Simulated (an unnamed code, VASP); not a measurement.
# B in VASP and in the unnamed code

File INCAR:

```
SYSTEM = B
ALGO = Normal
EDIFF = 1E-6
EDIFFG = -0.04
ENCUT = 600
GGA = PE
IBRION = 2
ISIF = 3
ISMEAR = 0
LASPH = .True.
LCHARG = .False.
LREAL = .False.
LWAVE = .False.
NELM = 80
NSW = 90
PREC = Accurate
SIGMA = 0.1
```

KPOINTS

```
k-points
0
Gamma
  12 12 4
  0 0 0
```

File POSCAR:

```
B
1.0
    1.7144971200      0.0000000000      0.0000000000
   -0.8572485600      1.4847980600      0.0000000000
    0.0000000000      0.0000000000      3.7886727800
B
2
Direct
    0.3333333300      0.6666666700      0.0000000000
    0.6666666700      0.3333333300      0.0000000000
```

Input for the unnamed code:

```yaml
crystal:
  lattice:
    - [1.71449712, 0.0, 0.0]
    - [-0.85724856, 1.48479806, 0.0]
    - [0.0, 0.0, 3.78867278]
  atoms:
    - { symbol: B, position: [0.33333333, 0.66666667, 0.0] }
    - { symbol: B, position: [0.66666667, 0.33333333, 0.0] }
basis:
  ecutwfc: 420
kpoints:
  mp_grid: { grid: [12, 12, 4] }
hamiltonian:
  xc: pbe
scf:
  occupations: { method: gaussian, width: 0.1 }
  lower_state_search: "off"
output:
  forces: true
  stress: true
  eigenvalues: true
relax:
  adjacent_minimum: "off"
  f_tol: 0.04
  max_steps: 70
  cell: { stress_tol: 0.4 }
```

Alike in both runs: task relaxation of cell and atoms; functional PBE; k mesh 12 × 12 × 4; occupations gaussian, width 0.1 eV; no spin polarisation.

|  | VASP | unnamed code |
| --- | --- | --- |
| version | VASP 6.6.1 | unnamed code |
| potentials or method | VASP PAW PBE potentials, release 64 (B), cutoff 600 eV | scalar-relativistic, plane waves, PAW |
| valence electrons in the cell | 6 | 6 |

```tsv
	VASP	unnamed code	unnamed code less VASP
gap on the k mesh at the Fermi level, each at its own relaxed structure (eV)	none	none	-
relaxed volume (Å³/atom)	7.33	7.52	+0.184
relaxed cell length with the largest relative difference (Å)	2.988	3.025	+0.0370
```

A gap of «none» marks a metal or a gap that the smearing closes.

The k mesh is coarse, so the values compare programs but aren't converged. Noted on VASP's run: the volume moved by over 15 %.

Cost of the runs:

- unnamed code: 20 s of wall time on 1 thread of an Arm Neoverse V1, started by `dft run input.yaml --threads 1 --pin off --max-ram 2560MiB --backend cpu --events-out ev --progress --plain --runs-dir out`.

Each run was timed once on a shared host, so it is rough. The unnamed code's time covers its whole relaxation, of 33 steps. The unnamed code was a development build. These times show the scale of the cost.
